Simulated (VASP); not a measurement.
VN:

```xyz
2
Lattice="0.0000 2.0640 2.0640 2.0640 0.0000 2.0640 2.0640 2.0640 0.0000" Properties=species:S:1:pos:R:3 pbc="T T T"
V     0.0000    0.0000    0.0000
N     2.0640    2.0640    2.0640
```

Base run:

```yaml
Program: VASP 6.6.1
Functional: PBEsol
Potentials_or_basis: VASP PAW PBE potentials, release 64 (V_sv, N)
Cutoff: 520 eV
k_mesh: 19 × 19 × 19
Occupations: fermi-dirac, width 0.05 eV
Spin: collinear spin, ferromagnetic start
Starting_moments: "[2.0, 0.0] μB"
```

Its results: band gap on the k mesh zero (filled and empty bands overlap); pressure -12.0 GPa; net moment 0.00 μB per cell.

Problem. The run is repeated on the same cell with these changes: functional from PBEsol to PBE; hubbard terms from none to V d U = 8.0 eV. What comes out?

Solution. Band gap on the k mesh zero (filled and empty bands overlap); pressure 55.5 GPa; net moment 2.00 μB per cell; site moments V +2.16; N -0.24 μB.

Several settings changed at once.

Caveats: the cell stands under tension (at least some runs); the moments typed at the start vanished in this run (at least some runs); the PAW data sets were made with another functional, which shifts forces and pressure a little (at least some runs); the cell stands under pressure (at least some runs).

Of two timed runs behind this (inputs of 2 atoms), the shorter took 4.9 min of wall time and the longer 5.6 min, on one MPI rank of virtual AMD Turin. Launch command: `mpirun -np 1 vasp_std > vasp.out`. The hosts were shared with other jobs, which can slow a run.
